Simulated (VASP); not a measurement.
# TaN (C2/m) in VASP: single point with PBEsol

Aim: the single point of TaN with PBEsol.

All numbers are computed with VASP 6.6.1; they aren't measurements. Logs are shortened: lines on timing, memory, paths and dates and some standing lists are left out, and cuts for length are marked.

## (1) The cell of the first run

The typed cell holds 2 atoms: a = 2.973 Å, b = 2.973 Å, c = 3.184 Å, α = 90.00°, β = 62.10°, γ = 120.00°.

## (2) Single point, PBEsol

The input, INCAR:

```
PREC = Accurate ; ENCUT = 700
EDIFF = 1E-6 ; ISMEAR = 0
SIGMA = 0.1 ; LREAL = F
LASPH = T ; NELM = 120
ALGO = Normal ; ISIF = 2
LWAVE = F ; LCHARG = F
GGA = PS ; NBANDS = 16
GGA_COMPAT = F
```

The input, KPOINTS:

```
regular mesh
0
Gamma
  12 12 13
```

The input, POSCAR:

```
TaN
1.0
    2.9726295061     -0.0000003124      0.0017935839
   -1.4863150236      2.5743731369      0.0000000000
    1.4879139832      0.8590475387      2.6801719065
Ta N
1 1
Direct
    0.0000000000      0.0000000000      0.0000000000
    0.0000000000      0.5000000000      0.5000000000
```

Potentials or basis: VASP PAW PBE potentials, release 64 (Ta_sv_GW, N).

On the command line:

```bash
$ cat potpaw_PBE.64/Ta_sv_GW/POTCAR potpaw_PBE.64/N/POTCAR > POTCAR
$ mpirun -np 1 vasp_std > vasp.out
```

OUTCAR:

```text
PREC = Accurate
   ENCUT = 700
   EDIFF = 1E-6
   ISMEAR = 0
   LREAL = F
   LASPH = T
   NELM = 120
   ISIF = 2
   GGA = PS

 ion  position               nearest neighbor table
   1  0.000  0.000  0.000-   2 2.18   2 2.18   2 2.18   2 2.18   2 2.18   2 2.18
   2  0.000  0.500  0.500-   1 2.18   1 2.18   1 2.18   1 2.18   1 2.18   1 2.18

  LATTYP: Found a base centered monoclinic cell.
 ALAT       =     5.1487462738
 B/A-ratio  =     0.5773502692
 C/A-ratio  =     0.6183211102
 COS(beta)  =    -0.5402605742

  Lattice vectors:

 A1 = (  -2.9726295061,   0.0000003124,  -0.0017935839)
 A2 = (  -1.4863144825,  -2.5743728245,  -0.0017935839)
 A3 = (   1.4879139832,   0.8590475387,   2.6801719065)

Analysis of symmetry for initial positions (statically):
=====================================================================
 Subroutine PRICEL returns:
 Original cell was already a primitive cell.

 Routine SETGRP: Setting up the symmetry group for a
 base centered monoclinic supercell.

 Subroutine GETGRP returns: Found  4 space group operations
 (whereof  4 operations were pure point group operations)
 out of a pool of  4 trial point group operations.

The static configuration has the point symmetry C_2h.

Analysis of symmetry for dynamics (positions and initial velocities):
=====================================================================
 Subroutine PRICEL returns:
 Original cell was already a primitive cell.

 Routine SETGRP: Setting up the symmetry group for a
 base centered monoclinic supercell.

 Subroutine GETGRP returns: Found  4 space group operations
 (whereof  4 operations were pure point group operations)
 out of a pool of  4 trial point group operations.

The dynamic configuration has the point symmetry C_2h.

 Subroutine INISYM returns: Found  4 space group operations
 (whereof  4 operations are pure point group operations),
 and found     1 'primitive' translations

----------------------------------------------------------------------------------------

                                     Primitive cell

  volume of cell :      20.5013

  direct lattice vectors                    reciprocal lattice vectors
     2.972629506 -0.000000312  0.001793584     0.336552831  0.194308868 -0.249119177
    -1.486315024  2.574373137  0.000000000     0.000075196  0.388487493 -0.124559588
     1.487913983  0.859047539  2.680171907    -0.000225223 -0.000130032  0.373277107

  length of vectors
     2.972630047  2.972630047  3.183578512     0.461610343  0.407967681  0.373277198

  position of ions in fractional coordinates (direct lattice)
     0.000000000  0.000000000  0.000000000
     1.000000000  0.500000000  0.500000000

  ion indices of the primitive-cell ions
   primitive index   ion index
                 1           1
                 2           2

----------------------------------------------------------------------------------------

 KPOINTS: regular mesh

Automatic generation of k-mesh.
 Grid dimensions read from file:
 generate k-points for:   12   12   13

 Generating k-lattice:

  Cartesian coordinates                     Fractional coordinates (reciprocal lattice)
     0.028046069  0.016192406 -0.020759931     0.083333333  0.000000000 -0.000000000
     0.000006266  0.032373958 -0.010379966    -0.000000000  0.083333333  0.000000000
    -0.000017325 -0.000010002  0.028713624    -0.000000000  0.000000000  0.076923077

  Length of vectors
     0.038467529  0.033997307  0.028713631

  Shift w.r.t. Gamma in fractional coordinates (k-lattice)
     0.000000000  0.000000000  0.000000000

 Subroutine IBZKPT returns following result:
 ===========================================

 Found    511 irreducible k-points:

 Following reciprocal coordinates:
            Coordinates               Weight
  0.000000  0.000000  0.000000      1.000000
  0.083333  0.000000  0.000000      2.000000
  0.166667  0.000000 -0.000000      2.000000
  0.250000  0.000000 -0.000000      2.000000
  0.333333 -0.000000 -0.000000      2.000000
  0.416667  0.000000  0.000000      2.000000
[... 16 lines left out ...]
  0.166667  0.250000 -0.000000      4.000000
  0.250000  0.250000  0.000000      4.000000
 [... further k-points ...]
   k-points           NKPTS =    511   k-points in BZ     NKDIM =    511   number of bands    NBANDS=     16
   number of dos      NEDOS =    301   number of ions     NIONS =      2
   total plane-waves  NPLWV =  21952
   dimension x,y,z NGX =    28 NGY =   28 NGZ =   28
   dimension x,y,z NGXF=    56 NGYF=   56 NGZF=   56
   ions per type =               1   1
   NGX,Y,Z   is equivalent  to a cutoff of  15.66, 15.66, 14.62 a.u.
   NGXF,Y,Z  is equivalent  to a cutoff of  31.32, 31.32, 29.24 a.u.
 SYSTEM =  unknown system
   PREC   = accura    normal or accurate (medium, high low for compatibility)
   ISTART =      0    job   : 0-new  1-cont  2-samecut
   ICHARG =      2    charge: 1-file 2-atom 10-const
   ISPIN  =      1    spin polarized calculation?
   LNONCOLLINEAR =      F non collinear calculations
   LSORBIT =      F    spin-orbit coupling
   LASPH  =      T    aspherical Exc in radial PAW
   ENCUT  =  700.0 eV  51.45 Ry    7.17 a.u.   6.41  6.41  6.87*2*pi/ulx,y,z
   NELM   =    120;   NELMIN=  2; NELMDL= -5     # of ELM steps
   EDIFF  = 0.1E-05   stopping-criterion for ELM
   LREAL  =      F    real-space projection
   EDIFFG = 0.1E-04   stopping-criterion for IOM
   NSW    =      0    number of steps for IOM
   IBRION =     -1    ionic relax: 0-MD 1-quasi-New 2-CG
   NFREE  =      0    steps in history (QN), initial steepest desc. (CG)
   ISIF   =      2    stress and relaxation
   ISYM   =      2    0-nonsym 1-usesym 2-fastsym
   POTIM  = 0.5000    time-step for ionic-motion
   TEBEG  =    0.0;   TEEND  =   0.0 temperature during run
   PSTRESS=    0.0 pullay stress
   NELECT =      18.0000    total number of electrons
   NUPDOWN=      -1.0000    fix difference up-down
   EMIN   =  10.00;   EMAX   =-10.00  energy-range for DOS
   EFERMI =   0.00;   METHOD = LEGACY
   ISMEAR =     0;   SIGMA  =   0.10  broadening in eV -4-tet -1-fermi 0-gaus
   EFERMI_NEDOS =   21; number of points for ismear=-14 and -15
   IALGO  =     38    algorithm
   IMIX   =      4    mixing-type and parameters
     AMIX     =   0.40;   BMIX     =  1.00
     AMIX_MAG =   1.60;   BMIX_MAG =  1.00
  volume/ion in A,a.u.               =      10.25        69.17
  Fermi-wavevector in a.u.,A,eV,Ry     =   1.567612  2.962358 33.435076  2.457409
  Thomas-Fermi vector in A             =   2.669766
   LORBIT       =      0    0 simple, 1 ext, 2 COOP (PROOUT), +10 PAW based schemes
   GGA     = PS    functional components
   LHFCALC =     F    Hartree Fock is set to
   AEXX    =    0.0000 exact exchange contribution
   IVDW    =     0    specifies the selected vdW correction
   LEPSILON=     F    determine dielectric tensor
   LRPA    =     F    only Hartree local field effects (RPA)
 non-spin polarized calculation
 Gauss-broadening in eV      SIGMA  =   0.10
  energy-cutoff  :      700.00
  volume of cell :       20.50
 maximum number of plane-waves:       878
 NGX is ok and might be reduce to    28

 number of electron      18.0000001 magnetization

 Free energy of the ion-electron system (eV)
  ---------------------------------------------------
  ext. energy  EPLUGINS =         0.00000000
  ---------------------------------------------------
  free energy    TOTEN  =       -25.69726412 eV

  energy without entropy =      -25.69363609  energy(sigma->0) =      -25.69545010

 E-fermi :  14.1039     XC(G=0): -14.1743

 val. band max:       14.0954845723   @ k =   0.5000   0.3333   0.0769
 cond. band min:      14.1054646686   @ k =   0.3333   0.4167   0.0769
 fundamental gap:      0.0099800963
 Fermi energy:        14.1038774855

 k-point     1 :       0.0000    0.0000    0.0000
  band No.  band energies     occupation
      1     -55.2583      2.00000
      2     -21.5842      2.00000
      3     -21.3273      2.00000
      4     -21.3256      2.00000
      5      -4.8539      2.00000
      6       9.9615      2.00000
[... 8 lines left out ...]
     15      23.4704      0.00000
     16      37.9471      0.00000

 k-point     2 :       0.0833    0.0000    0.0000
  band No.  band energies     occupation
      1     -55.2518      2.00000
      2     -21.6107      2.00000
      3     -21.3950      2.00000
      4     -21.3468      2.00000
      5      -4.6178      2.00000
      6       8.8182      2.00000
[... 8 lines left out ...]
     15      24.2000      0.00000
     16      35.4317      0.00000

 k-point     3 :       0.1667    0.0000   -0.0000
  band No.  band energies     occupation
      1     -55.2342      2.00000
      2     -21.7009      2.00000
      3     -21.5514      2.00000
      4     -21.4046      2.00000
      5      -4.0377      2.00000
      6       6.9650      2.00000
[... 8 lines left out ...]
     15      26.1006      0.00000
     16      32.4394      0.00000

 k-point     4 :       0.2500    0.0000   -0.0000
  band No.  band energies     occupation
      1     -55.2103      2.00000
      2     -21.8870      2.00000
      3     -21.6793      2.00000
      4     -21.4831      2.00000
      5      -3.4787      2.00000
      6       5.9128      2.00000
[... 8 lines left out ...]
     15      28.6087      0.00000
     16      29.5557      0.00000
[... 324 lines left out ...]
 k-point    22 :       0.0833    0.2500    0.0000
  band No.  band energies     occupation
      1     -55.2021      2.00000
      2     -22.0789      2.00000
      3     -21.6237      2.00000
      4     -21.4597      2.00000
      5      -2.8243      2.00000
      6       5.4959      2.00000
[... 8 lines left out ...]
     15      26.8274      0.00000
     16      29.2119      0.00000

 k-point    23 :       0.1667    0.2500   -0.0000
  band No.  band energies     occupation
      1     -55.1845      2.00000
      2     -22.1825      2.00000
      3     -21.6757      2.00000
      4     -21.5816      2.00000
      5      -2.5061      2.00000
      6       5.1091      2.00000
[... 8 lines left out ...]
     15      25.6528      0.00000
     16      28.0518      0.00000

 k-point    24 :       0.2500    0.2500    0.0000
  band No.  band energies     occupation
      1     -55.1692      2.00000
      2     -22.2012      2.00000
      3     -21.7551      2.00000
      4     -21.7155      2.00000
      5      -2.6047      2.00000
      6       5.6393      2.00000
[... 8 lines left out ...]
     15      24.5212      0.00000
     16      28.0724      0.00000

 [... further k-points ...]

------------------------ aborting loop because EDIFF is reached ----------------------------------------

  FORCE on cell =-STRESS in cart. coord.  units (eV):
  Direction    XX          YY          ZZ          XY          YZ          ZX
  --------------------------------------------------------------------------------------
  -------------------------------------------------------------------------------------
  Total        1.6432586      1.6212178      0.0217711      0.0190879      0.0012840      0.0022239
  in kB      128.4208683    126.6983781      1.7014126      1.4917203      0.1003422      0.1737965
  external PRESSURE =      85.6068863 kB  Pullay stress =       0.0000000 kB

 VOLUME and BASIS-vectors are now :
 -----------------------------------------------------------------------------
  energy-cutoff  :      700.00
  volume of cell :       20.50
      direct lattice vectors                 reciprocal lattice vectors
     2.972629506 -0.000000312  0.001793584     0.336552831  0.194308868 -0.249119177
    -1.486315024  2.574373137  0.000000000     0.000075196  0.388487493 -0.124559588
     1.487913983  0.859047539  2.680171907    -0.000225223 -0.000130032  0.373277107

 POSITION                                       TOTAL-FORCE (eV/Angst)
 -----------------------------------------------------------------------------------
      0.00000      0.00000      0.00000        -0.000000      0.000000      0.000000
      0.00080      1.71671      1.34009         0.000000     -0.000000      0.000000
 -----------------------------------------------------------------------------------
    total drift:                                0.000000      0.000000      0.000000

  FREE ENERGIE OF THE ION-ELECTRON SYSTEM (eV)
  ---------------------------------------------------
  free  energy   TOTEN  =       -25.6972641239 eV

  energy  without entropy=      -25.6936360852  energy(sigma->0) =      -25.69545010
```

Run time: 12 min. Hardware: 1 thread of AMD EPYC, shared host; peak memory 0.38 GiB.

Results:

| Property | Result |
| --- | --- |
| Free energy | -25.6973 eV |
| Pressure | 8.6 GPa |
| Band gap on the k mesh | zero (bands 9 and 10 overlap by 3.14 eV) |

Stress tensor (GPa, compression positive):
```
12.84  0.15  0.02
 0.15 12.67  0.01
 0.02  0.01  0.17
```

Levels at points of the mesh, in eV from the Fermi level:
| k point | band 5 | band 6 | band 7 | band 8 | band 9 | band 10 | band 11 | band 12 | band 13 | band 14 |
| --- | --- | --- | --- | --- | --- | --- | --- | --- | --- | --- |
| (0.00, 0.00, 0.00) | -18.96 | -4.14 | -3.50 | -3.50 | -3.27 | -1.69 | -1.69 | 0.32 | 0.33 | 2.21 |
| (0.50, 0.00, 0.00) | -17.64 | -6.60 | -5.66 | -4.78 | -4.26 | 2.15 | 3.48 | 4.15 | 4.88 | 7.71 |
| (0.00, 0.50, 0.00) | -15.58 | -10.54 | -8.37 | -7.35 | 0.58 | 3.15 | 3.35 | 3.97 | 7.99 | 8.35 |

Caveat: the stress differs along the axes, from 0 to 13 GPa; the PAW data sets were made with another functional, which shifts forces and pressure a little; spin-orbit coupling is left out, which moves the levels of the heavy elements.
